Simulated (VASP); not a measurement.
Wanted: the native input for a VASP 6.6.1 run.

* Task: single point
* Functional: PBE
* Potentials or basis: VASP PAW PBE potentials, release 64 (Pa, Cl)
* Cutoff: 520 eV
* k mesh: 10 × 10 × 10
* Occupations: gaussian, width 0.05 eV
* Spin: collinear spin
* Starting moments: [2.0, 0.0, 0.0] μB
* Dipole correction: no
* Further INCAR settings: ALGO = Normal; EDIFF = 1e-06; NBANDS = 24

The structure of PaCl2 lies in POSCAR:

```
PaCl2
1.0
    0.0000000000      3.5547214833      3.5547214833
    3.5547214833      0.0000000000      3.5547214833
    3.5547214833      3.5547214833      0.0000000000
Pa Cl
1 2
Direct
    0.0000000000      0.0000000000      0.0000000000
    0.2500000000      0.2500000000      0.2500000000
    0.7500000000      0.7500000000      0.7500000000
```

One way to write it, as run:

INCAR

```
SYSTEM = PaCl2
ALGO = Normal
EDIFF = 1E-6
ENCUT = 520
GGA = PE
ISIF = 2
ISMEAR = 0
ISPIN = 2
LASPH = .TRUE.
LCHARG = .FALSE.
LMAXMIX = 6
LORBIT = 11
LREAL = .FALSE.
LWAVE = .FALSE.
MAGMOM = 2 0 0
NBANDS = 24
NELM = 150
PREC = Accurate
SIGMA = 0.05
```

KPOINTS

```
k-points
0
G
  10 10 10
  0 0 0
```

Potentials or basis: VASP PAW PBE potentials, release 64 (Pa, Cl).

Launch:

```console
$ cat potpaw_PBE.64/Pa/POTCAR potpaw_PBE.64/Cl/POTCAR > POTCAR
$ mpirun -np 1 vasp_std > vasp.out
```

Results of the run:

| Property | Result |
| --- | --- |
| Pressure | -5.6 GPa |
| Band gap on the k mesh | zero (filled and empty bands overlap) |
| Net moment | 3.00 μB per cell |
| Site moments | Pa +2.28; Cl -0.02 μB |
| Valence electrons inside the program's atomic spheres | Pa 10.39; Cl 5.11 |

Caveat: the cell stands under tension; spin-orbit coupling is left out, which moves the levels of the heavy elements.

Run time: 9.6 min on 1 thread of AMD EPYC 7R13 (shared host), peak memory 0.37 GiB.
